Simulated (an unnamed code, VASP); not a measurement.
This is a calculation of W for the unnamed code.

File input:

```
crystal:
  lattice:
    - [-1.5609593379, 1.5609593379, 1.5609593379]
    - [1.5609593379, -1.5609593379, 1.5609593379]
    - [1.5609593379, 1.5609593379, -1.5609593379]
  atoms:
    - { symbol: W, position: [0.0, 0.0, 0.0] }
hamiltonian:
  xc: pbe0
  pseudopotentials: { kind: paw }
kpoints:
  mp_grid: { grid: [8, 8, 8] }
scf:
  occupations: { method: fermi_dirac, width: 0.05 }
output:
  forces: true
  stress: true
  eigenvalues: true
```

Task: Translate it to VASP 6.6.1. Potentials there: VASP PAW PBE potentials, release 64 (W_sv).

Result: As run (the cutoff follows the program's own potentials):

The input POSCAR:

```
W
1.0
   -1.5609593379      1.5609593379      1.5609593379
    1.5609593379     -1.5609593379      1.5609593379
    1.5609593379      1.5609593379     -1.5609593379
W
1
Direct
    0.0000000000      0.0000000000      0.0000000000
```

The input INCAR.step1:

```
ALGO     = Normal         # electronic algorithm
EDIFF    = 1E-5           # SCF threshold, eV
ENCUT    = 520            # plane-wave cutoff, eV
GGA      = PE             # functional
ISIF     = 2              # what is computed and relaxed
ISMEAR   = -1             # smearing method
LASPH    = T              # aspherical terms in the spheres
LCHARG   = F              # write CHGCAR
LREAL    = F              # projectors in reciprocal space
LWAVE    = T              # write WAVECAR
NBANDS   = 13             # bands
NELM     = 60             # most SCF steps
PREC     = Accurate       # precision mode
SIGMA    = 0.05           # smearing width, eV
```

File INCAR.step2:

```
AEXX     = 0.25           # exact-exchange fraction
ALGO     = Normal         # electronic algorithm
EDIFF    = 1E-7           # SCF threshold, eV
ENCUT    = 520            # plane-wave cutoff, eV
GGA      = PE             # functional
ISIF     = 2              # what is computed and relaxed
ISMEAR   = -1             # smearing method
ISTART   = 1            
LASPH    = T              # aspherical terms in the spheres
LCHARG   = F              # write CHGCAR
LHFCALC  = T              # exact exchange
LREAL    = F              # projectors in reciprocal space
LWAVE    = F              # write WAVECAR
NBANDS   = 13             # bands
NELM     = 60             # most SCF steps
PREC     = Accurate       # precision mode
PRECFOCK = Normal       
SIGMA    = 0.05           # smearing width, eV
```

Contents of KPOINTS:

```
k-points
0
Gamma
  8 8 8
```

Potentials or basis: VASP PAW PBE potentials, release 64 (W_sv).

Launch:

```sh
$ cat potpaw_PBE.64/W_sv/POTCAR > POTCAR
$ cp INCAR.step1 INCAR
$ mpirun -np 1 vasp_std > vasp.out
$ cp INCAR.step2 INCAR
$ mpirun -np 1 vasp_std > vasp.out
```

Both were run:

|  | VASP | unnamed code | unnamed code less VASP |
| --- | --- | --- | --- |
| gap on the k mesh at the Fermi level (eV) | none | none | - |
| pressure (GPa) | 14.1 | 14.6 | +0.46 |

A gap of «none» marks a metal or a gap that the smearing closes.

Spin-orbit coupling is off throughout.

Run times:

|  | unnamed code | VASP |
| --- | --- | --- |
| wall time | 14 s | not given |
| run on | 2 threads | 1 core |
| processor | AMD EPYC 7R13 (Zen 3) | AMD EPYC 7R13 (Zen 3) |
| GPUs | 1 NVIDIA H100 GPU | none |
| launch command | not recorded | `mpirun -np 1 vasp_std > vasp.out` |

Each run was timed once on a shared host, so it is rough. A run may also have computed things that aren't shown. The unnamed code was a development build.
